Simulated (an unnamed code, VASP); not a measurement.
## SiW3: VASP beside the unnamed code

```
Si W
1.0
    -2.57720    2.57720    2.57720
     2.57720   -2.57720    2.57720
     2.57720    2.57720   -2.57720
Si W
1 3
Direct
  0.00000 0.91270 0.91270
  0.50000 0.50000 0.00000
  0.50000 0.00000 0.50000
  0.00000 0.50000 0.50000
```

Alike in both runs: task single point; functional PBEsol; k mesh 14 × 14 × 14; occupations gaussian, width 0.15 eV; no spin polarisation.

```csv
,VASP,unnamed code
version,VASP 6.6.1,unnamed code
potentials or method,"VASP PAW PBE potentials, release 64 (Si, W_sv)","scalar-relativistic, plane waves, PAW"
plane-wave cutoff (eV),520,420
valence electrons in the cell,46,46
```

|  | VASP | unnamed code | unnamed code less VASP |
| --- | --- | --- | --- |
| gap on the k mesh at the Fermi level (eV) | none | none | - |
| pressure (GPa) | 9.0 | 8.4 | -0.56 |
| traceless stress, the component that is largest in VASP (GPa) | 20.27 | 20.14 | -0.127 |
| rms of the force components (eV/Å) | 2.705 | 2.688 | -0.0170 |

VASP's potentials were made for PBE, not for PBEsol. Atom by atom the forces differ by 0.017 eV/Å (rms over components). A gap of «none» marks a metal or a gap that the smearing closes.

Spin-orbit coupling is off throughout.

Cost of the runs:

|  | VASP | unnamed code |
| --- | --- | --- |
| wall time | not given | 35 s |
| run on | 1 core | 2 threads |
| processor | Intel Xeon Platinum 8259CL (Skylake/Cascade Lake) | Intel Xeon at 2.5 GHz (Skylake/Cascade Lake) |
| launch command | `mpirun -np 1 vasp_std > vasp.out` | `dft run input.yaml --threads 2 --pin off --max-ram 5120MiB --backend cpu --events-out ev --progress --plain --runs-dir out` |

Each time is that of a single run on a host shared with other jobs, which can slow it. A run may also have computed things that aren't shown. The unnamed code was a development build.
